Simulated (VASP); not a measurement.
CdS, 2 atoms in the cell. Symmetry: I-4m2, No. 119, tetragonal system. The conventional cell has a = 4.233 Å, b = 4.233 Å, c = 5.843 Å, α = 90.00°, β = 90.00°, γ = 90.00°. Within 3.4 Å of Cd (site symmetry -4m2) lie 4 S at 2.57 Å. S (site symmetry -4m2) has 4 Cd at 2.57 Å within 3.4 Å.  This cell differs from its parent crystal: strained cell.

* Program: VASP 6.6.1
* Task: single point
* Functional: PBE
* Potentials or basis: VASP PAW PBE potentials, release 64 (Cd, S)
* Cutoff: 500 eV
* k mesh: 8 × 8 × 8
* Occupations: gaussian, width 0.02 eV
* Spin: no spin polarisation
* Dipole correction: no
* Further INCAR settings: ALGO = Normal; EDIFF = 1e-06; NBANDS = 16

Potentials or basis: VASP PAW PBE potentials, release 64 (Cd, S).

Run with:

```sh
$ cat potpaw_PBE.64/Cd/POTCAR potpaw_PBE.64/S/POTCAR > POTCAR
$ mpirun -np 1 vasp_std > vasp.out
```

Hardware: 1 thread of AMD EPYC 7R13 (shared host).

How long does it take, and how much memory?

It took 88 s on 1 thread of AMD EPYC 7R13, with other jobs on the host, peak memory 0.17 GiB. Counts: scf iterations 13, k points 59.
